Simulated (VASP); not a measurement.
# CdO (Fm-3m) in VASP: elastic constants with PBEsol

Aim: the elastic constants of CdO with PBEsol.

All numbers are computed with VASP 6.6.1; they aren't measurements. Logs are shortened: lines on timing, memory, paths and dates and some standing lists are left out, and cuts for length are marked.

## Step 1: The cell of the first run

It takes space group Fm-3m (No. 225, cubic). Conventional cell: a = 4.670 Å, b = 4.670 Å, c = 4.670 Å, α = 90.00°, β = 90.00°, γ = 90.00°. Cd (site symmetry m-3m) has 6 O at 2.33 Å within 3.1 Å. O (site symmetry m-3m) has 6 Cd at 2.33 Å within 3.1 Å.

## Step 2: Elastic constants, PBEsol

Contents of INCAR:

```
  ALGO = Normal
  EDIFF = 1E-8
  ENCUT = 600
  GGA = PS
  GGA_COMPAT = False
  IBRION = 6
  ISIF = 3
  ISMEAR = -1
  LASPH = True
  LCHARG = False
  LREAL = False
  LWAVE = False
  NBANDS = 16
  NELM = 120
  NFREE = 2
  NSW = 1
  POTIM = 0.015
  PREC = Accurate
  SIGMA = 0.05
```

Contents of KPOINTS:

```
k-points
0
Gamma
  18 18 18
```

Contents of POSCAR:

```
CdO
1.0
    0.0000000000      2.3348348636      2.3348348636
    2.3348348636      0.0000000000      2.3348348636
    2.3348348636      2.3348348636      0.0000000000
Cd O
1 1
Direct
    0.0000000000      0.0000000000      0.0000000000
    0.5000000000      0.5000000000      0.5000000000
```

Potentials or basis: VASP PAW PBE potentials, release 64 (Cd, O).

Started as:

```console
cat potpaw_PBE.64/Cd/POTCAR potpaw_PBE.64/O/POTCAR > POTCAR
mpirun -np 1 vasp_std > vasp.out
```

OUTCAR:

```text
EDIFF = 1E-8
   ENCUT = 600
   GGA = PS
   IBRION = 6
   ISIF = 3
   ISMEAR = -1
   LASPH = True
   LREAL = False
   NELM = 120
   NFREE = 2
   NSW = 1
   POTIM = 0.015
   PREC = Accurate

 ion  position               nearest neighbor table
   1  0.000  0.000  0.000-   2 2.33   2 2.33   2 2.33   2 2.33   2 2.33   2 2.33
   2  0.500  0.500  0.500-   1 2.33   1 2.33   1 2.33   1 2.33   1 2.33   1 2.33

  LATTYP: Found a face centered cubic cell.
 ALAT       =     4.6696697272

  Lattice vectors:

 A1 = (   0.0000000000,   2.3348348636,   2.3348348636)
 A2 = (   2.3348348636,   0.0000000000,   2.3348348636)
 A3 = (   2.3348348636,   2.3348348636,   0.0000000000)

Analysis of symmetry for initial positions (statically):
=====================================================================
 Subroutine PRICEL returns:
 Original cell was already a primitive cell.

 Routine SETGRP: Setting up the symmetry group for a
 face centered cubic supercell.

 Subroutine GETGRP returns: Found 48 space group operations
 (whereof 48 operations were pure point group operations)
 out of a pool of 48 trial point group operations.

The static configuration has the point symmetry O_h .

Analysis of symmetry for dynamics (positions and initial velocities):
=====================================================================
 Subroutine PRICEL returns:
 Original cell was already a primitive cell.

 Routine SETGRP: Setting up the symmetry group for a
 face centered cubic supercell.

 Subroutine GETGRP returns: Found 48 space group operations
 (whereof 48 operations were pure point group operations)
 out of a pool of 48 trial point group operations.

The dynamic configuration has the point symmetry O_h .

 Subroutine INISYM returns: Found 48 space group operations
 (whereof 48 operations are pure point group operations),
 and found     1 'primitive' translations

----------------------------------------------------------------------------------------

                                     Primitive cell

  volume of cell :      25.4565

  direct lattice vectors                    reciprocal lattice vectors
     0.000000000  2.334834864  2.334834864    -0.214147907  0.214147907  0.214147907
     2.334834864  0.000000000  2.334834864     0.214147907 -0.214147907  0.214147907
     2.334834864  2.334834864  0.000000000     0.214147907  0.214147907 -0.214147907

  length of vectors
     3.301955130  3.301955130  3.301955130     0.370915056  0.370915056  0.370915056

  position of ions in fractional coordinates (direct lattice)
     0.000000000  0.000000000  0.000000000
     0.500000000  0.500000000  0.500000000

  ion indices of the primitive-cell ions
   primitive index   ion index
                 1           1
                 2           2

----------------------------------------------------------------------------------------

 KPOINTS: k-points

Automatic generation of k-mesh.
 Grid dimensions read from file:
 generate k-points for:   18   18   18

 Generating k-lattice:

  Cartesian coordinates                     Fractional coordinates (reciprocal lattice)
    -0.011897106  0.011897106  0.011897106     0.055555556  0.000000000  0.000000000
     0.011897106 -0.011897106  0.011897106     0.000000000  0.055555556  0.000000000
     0.011897106  0.011897106 -0.011897106     0.000000000  0.000000000  0.055555556
[... 96 lines left out ...]

 number of electron      18.0000003 magnetization

 Free energy of the ion-electron system (eV)
  ---------------------------------------------------
  ext. energy  EPLUGINS =         0.00000000
  ---------------------------------------------------
  free energy    TOTEN  =        -8.49876706 eV

  energy without entropy =       -8.49772362  energy(sigma->0) =       -8.49824534

------------------------ aborting loop because EDIFF is reached ----------------------------------------

  FORCE on cell =-STRESS in cart. coord.  units (eV):
  Direction    XX          YY          ZZ          XY          YZ          ZX
  --------------------------------------------------------------------------------------
  -------------------------------------------------------------------------------------
  Total        0.5546637      0.5546637      0.5546637      0.0000000      0.0000000      0.0000000
  in kB       34.9093549     34.9093549     34.9093549      0.0000000      0.0000000      0.0000000
  external PRESSURE =      34.9093549 kB  Pullay stress =       0.0000000 kB
[... 89 lines left out ...]
  FREE ENERGIE OF THE ION-ELECTRON SYSTEM (eV)
  ---------------------------------------------------
  free  energy   TOTEN  =        -8.4857899342 eV

  energy  without entropy=       -8.4848087376  energy(sigma->0) =       -8.48529934

[... ionic steps 4 to 14 ...]

--------------------------------------- Ionic step       15  -------------------------------------------

 number of electron      18.0000002 magnetization

------------------------ aborting loop because EDIFF is reached ----------------------------------------
[... 67 lines left out ...]
--------------------------------------- Ionic step       17  -------------------------------------------

 number of electron      18.0000003 magnetization

 Free energy of the ion-electron system (eV)
  ---------------------------------------------------
  ext. energy  EPLUGINS =         0.00000000
  ---------------------------------------------------
  free energy    TOTEN  =        -8.49831470 eV

  energy without entropy =       -8.49727179  energy(sigma->0) =       -8.49779324

 E-fermi :   2.1720     XC(G=0): -12.0703

 val. band max:        2.1643445921   @ k =   0.0000   0.0556   0.0556
 cond. band min:       2.5051581026   @ k =   0.0000  -0.0556   0.0556
 fundamental gap:      0.3408135105
 Fermi energy:         2.1720429214

 k-point     1 :       0.0000    0.0000    0.0000
  band No.  band energies     occupation
      1     -15.4066      2.00000
      2      -4.6360      2.00000
      3      -4.6360      2.00000
      4      -4.6356      2.00000
      5      -4.3195      2.00000
      6      -4.3182      2.00000
[... 433 lines left out ...]
      3      -4.8996      2.00000
      4      -4.8283      2.00000
      5      -4.3852      2.00000
      6      -4.2508      2.00000
[... 8 lines left out ...]
     15      20.6733      0.00000
     16      22.3949      0.00000

 [... further k-points ...]
[... 5 lines left out ...]
  --------------------------------------------------------------------------------------
  -------------------------------------------------------------------------------------
  Total        0.5625963      0.5540426      0.5540426     -0.0000000      0.0000000      0.0000000
  in kB       35.4086180     34.8702659     34.8702659     -0.0000000      0.0000000      0.0000000
  external PRESSURE =      35.0497166 kB  Pullay stress =       0.0000000 kB
[... 17 lines left out ...]
  FREE ENERGIE OF THE ION-ELECTRON SYSTEM (eV)
  ---------------------------------------------------
  free  energy   TOTEN  =        -8.4983146959 eV

  energy  without entropy=       -8.4972717891  energy(sigma->0) =       -8.49779324

 INTERNAL STRAIN TENSORS FROM STRAINED CELLS
 ============================================

 INTERNAL STRAIN TENSOR FOR ION    1 for displacements in x,y,z  (eV/Angst):
          X           Y           Z          XY          YZ          ZX
  --------------------------------------------------------------------------------
  x     0.00000     0.00000     0.00000     0.00000     0.00000     0.00000
  y     0.00000    -0.00000    -0.00000    -0.00000     0.00000     0.00000
  z    -0.00000    -0.00000     0.00000    -0.00000     0.00000    -0.00000

 INTERNAL STRAIN TENSORS FROM DISPLACED ATOMS
 ============================================

 INTERNAL STRAIN TENSOR FOR ION    1 for displacements in x,y,z  (eV/Angst):
          X           Y           Z          XY          YZ          ZX
  --------------------------------------------------------------------------------
  x     0.00000     0.00000     0.00000     0.00000     0.00000     0.00000
  y     0.00000     0.00000     0.00000     0.00000     0.00000     0.00000
  z     0.00000     0.00000     0.00000     0.00000     0.00000     0.00000

 INTERNAL STRAIN TENSOR FOR ION    2 for displacements in x,y,z  (eV/Angst):
          X           Y           Z          XY          YZ          ZX
  --------------------------------------------------------------------------------
  x     0.00000     0.00000     0.00000     0.00000     0.00000     0.00000
  y     0.00000     0.00000     0.00000     0.00000     0.00000     0.00000
  z     0.00000     0.00000     0.00000     0.00000     0.00000     0.00000

 Eigenvectors and eigenvalues of the dynamical matrix
 ----------------------------------------------------

   1 f  =    8.383460 THz    52.674833 2PiTHz  279.642128 cm-1    34.671189 meV
             X         Y         Z           dx          dy          dz
      0.000000  0.000000  0.000000    -0.304696    0.179318    0.000000
      2.334835  2.334835  2.334835     0.806170   -0.474442    0.000000
[... 21 lines left out ...]
   6 f/i=    0.005006 THz     0.031452 2PiTHz    0.166974 cm-1     0.020702 meV
             X         Y         Z           dx          dy          dz
      0.000000  0.000000  0.000000    -0.070338   -0.454236    0.814695
      2.334835  2.334835  2.334835    -0.026584   -0.171681    0.307918

--------------------------------------------------------------------------------------------------------

 ELASTIC MODULI CONTR FROM IONIC RELAXATION (kBar)
 Direction    XX          YY          ZZ          XY          YZ          ZX
 --------------------------------------------------------------------------------
 XX           0.0000      0.0000      0.0000      0.0000      0.0000      0.0000
 YY           0.0000      0.0000      0.0000      0.0000      0.0000      0.0000
 ZZ           0.0000      0.0000      0.0000      0.0000      0.0000      0.0000
 XY           0.0000      0.0000      0.0000      0.0000      0.0000      0.0000
 YZ           0.0000      0.0000      0.0000      0.0000      0.0000      0.0000
 ZX           0.0000      0.0000      0.0000      0.0000      0.0000      0.0000
 --------------------------------------------------------------------------------

 TOTAL ELASTIC MODULI (kBar)
 Direction    XX          YY          ZZ          XY          YZ          ZX
 --------------------------------------------------------------------------------
 XX        2430.1725   1164.0251   1164.0251      0.0000      0.0000      0.0000
 YY        1164.0251   2430.1725   1164.0251      0.0000      0.0000      0.0000
 ZZ        1164.0251   1164.0251   2430.1725      0.0000      0.0000      0.0000
 XY           0.0000      0.0000      0.0000    453.2809     -0.0000      0.0000
 YZ           0.0000      0.0000      0.0000     -0.0000    453.2809      0.0000
 ZX           0.0000      0.0000      0.0000      0.0000      0.0000    453.2809
 --------------------------------------------------------------------------------
```

It took 69 min on 1 thread of Intel Xeon Platinum 8259CL at 2.50GHz (Skylake/Cascade Lake), shared host; peak memory 1.2 GiB.

Results:

```
Elastic constants C11, C12, C44                         : 247, 120, 45 GPa
Voigt bulk modulus                                      : 162 GPa
Highest phonon frequency at Γ, LO-TO splitting left out : 280 cm⁻¹
```

Phonon frequencies in cm⁻¹ (negative: imaginary):
| q point | frequencies |
| --- | --- |
| (0.000, 0.000, 0.000) | 0 0 0 280 280 280 |

Elastic tensor in Voigt notation (GPa, in the Cartesian axes of the cell as first typed):
```
247 120 120   0   0   0
120 247 120   0   0   0
120 120 247   0   0   0
  0   0   0  45   0   0
  0   0   0   0  45   0
  0   0   0   0   0  45
```

Clamped-ion elastic tensor (GPa):
```
247 120 120   0   0   0
120 247 120   0   0   0
120 120 247   0   0   0
  0   0   0  45   0   0
  0   0   0   0  45   0
  0   0   0   0   0  45
```

Pressure term: the cell is under a pressure of 3.5 GPa, the mean of the first three numbers on OUTCAR's first "in kB" line. VASP's IBRION = 6 tables leave the pressure out of the nine constants of the upper-left block (C11, C12, …, C33). This is a convention, and it matters only for a stressed cell: the moduli and the test of stability need the slopes of stress against strain, which include it. So 3.5 GPa was added to those nine, and the others, such as C44, are unchanged. That makes C11 247 GPa in place of 243, and the Voigt bulk modulus 162 GPa in place of 159. The table in the OUTCAR excerpt is as VASP printed it.

Caveat: the cell is under stress, which shifts elastic constants; the PAW data sets were made with another functional, which shifts forces and pressure a little.
